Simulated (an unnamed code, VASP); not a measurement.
## Two plane-wave programs on SiC

```
C Si
1.0
     3.01600    0.00000    0.00000
    -1.50800    2.61193    0.00000
     0.00000    0.00000   28.00000
C Si
1 1
Direct
  0.33333 0.66667 0.51275
  0.66667 0.33333 0.48725
```

Alike in both runs: task single point; functional PBE; dispersion D3(BJ); k mesh 9 × 9 × 1; occupations gaussian, width 0.02 eV; no spin polarisation.

|  | VASP | unnamed code |
| --- | --- | --- |
| version | VASP 6.6.1 | unnamed code |
| potentials or method | VASP PAW PBE potentials, release 64 (C, Si), cutoff 520 eV | scalar-relativistic, plane waves, PAW |
| valence electrons in the cell | 8 | 8 |

|  | VASP | unnamed code | unnamed code less VASP |
| --- | --- | --- | --- |
| gap on the k mesh at the Fermi level (eV) | 0.64 | 0.65 | +0.013 |
| least direct gap on the mesh (eV) | 0.77 | 0.77 | +0.005 |
| rms of the force components (eV/Å) | 2.542 | 2.539 | -0.0027 |

Atom by atom the forces differ by 0.003 eV/Å (rms over components).

How long it took:

|  | VASP | unnamed code |
| --- | --- | --- |
| wall time | not given | 1.1 s |
| run on | 1 core | 4 threads |
| processor | Intel Xeon Platinum 8559C (Emerald Rapids) | Intel Xeon 6975P-C (Granite Rapids) |
| launch command | `mpirun -np 1 vasp_std > vasp.out` | `dft run input.yaml --threads 4 --pin off --max-ram 12288MiB --backend cpu --events-out ev --progress --plain --runs-dir out` |

Each time is that of a single run on a shared host, so it is rough. A run may also have computed things that aren't shown. The unnamed code was a development build.
